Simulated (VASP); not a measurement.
Li2S, 3 atoms in the cell. The structure is cubic, space group Fm-3m (No. 225). The conventional cell has a = 5.706 Å, b = 5.706 Å, c = 5.706 Å, α = 90.00°, β = 90.00°, γ = 90.00°. Within 3.3 Å of Li (site symmetry -43m) lie 4 S at 2.47 Å and 6 Li at 2.85 Å. Within 3.3 Å of S (site symmetry m-3m) lie 8 Li at 2.47 Å. 

```yaml
Program: VASP 6.6.1
Task: relaxation of cell and atoms
Functional: r2SCAN
Potentials_or_basis: VASP PAW PBE potentials, release 64 (Li_sv, S)
Cutoff: 830 eV
k_mesh: 8 × 8 × 8
Occupations: fermi-dirac, width 0.02 eV
Spin: no spin polarisation
Dipole_correction: no
Further_INCAR_settings: ALGO = Normal; EDIFF = 1e-07; IBRION = 2; EDIFFG = -0.005; NSW = 80; ISIF = 3
```

Potentials or basis: VASP PAW PBE potentials, release 64 (Li_sv, S).

Launch:

```console
$ cat potpaw_PBE.64/Li_sv/POTCAR potpaw_PBE.64/S/POTCAR > POTCAR
$ cp INCAR.step1 INCAR
$ mpirun -np 1 vasp_std > vasp.out
$ cp INCAR.step2 INCAR
$ mpirun -np 1 vasp_std > vasp.out
```

Hardware: 1 thread of Intel(R) Xeon(R) 6975P-C (Granite Rapids), with other jobs on the host.

How long does it take, and how much memory?

Wall time 3.8 min on 1 thread of Intel(R) Xeon(R) 6975P-C (Granite Rapids), with other jobs on the host, peak memory 0.26 GiB. Counts: k points 29, ion steps 3.
